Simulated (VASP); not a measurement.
Crystal: NaH.

```
Na H
1.0
     3.95328    0.00000    0.00000
    -1.97664    3.42364    0.00000
     0.00000    0.00000    4.82829
Na H
2 2
Cartesian
  0.0000 2.2824 -0.3018
  1.9766 1.1412 2.1124
  0.0000 2.2824 2.1124
  1.9766 1.1412 4.5265
```

Base run:

| Quantity | Value |
| --- | --- |
| Program | VASP 6.6.1 |
| Functional | r2SCAN |
| Potentials or basis | VASP PAW PBE potentials, release 64 (Na_pv, H) |
| Cutoff | 550 eV |
| k mesh | 6 × 6 × 4 |
| Occupations | gaussian, width 0.01 eV |
| Spin | no spin polarisation |

Its results: band gap on the k mesh 3.68 eV (least direct gap 4.57 eV); pressure -0.1 GPa.

Question: After a change of settings the same cell gave: band gap on the k mesh 3.33 eV (least direct gap 4.24 eV); pressure 0.3 GPa. Which change was it?
A. functional from r2SCAN to PBEsol; cutoff from 550 eV to 500 eV
B. functional from r2SCAN to PBE; cutoff from 550 eV to 500 eV; k mesh from 6 × 6 × 4 to 6 × 6 × 2
C. functional from r2SCAN to PBEsol; cutoff from 550 eV to 500 eV; k mesh from 6 × 6 × 4 to 6 × 6 × 2

Answer: B.

Caveats: some runs use coarse meshes; the structure was generated, so it needn't be the stable form of NaH; the PAW data sets were made with another functional, which shifts forces and pressure a little (at least some runs).

Wall times with 4 atoms in the input: PBE single point, 22 s; PBEsol single point (2 runs), 24 to 29 s each; r2SCAN single point, 2.7 min. They ran on one MPI rank of Intel Xeon 8259CL. Launch command: `mpirun -np 1 vasp_std > vasp.out`. The times give a sense of scale, and aren't a controlled comparison. The hosts were shared with other jobs, which can slow a run.
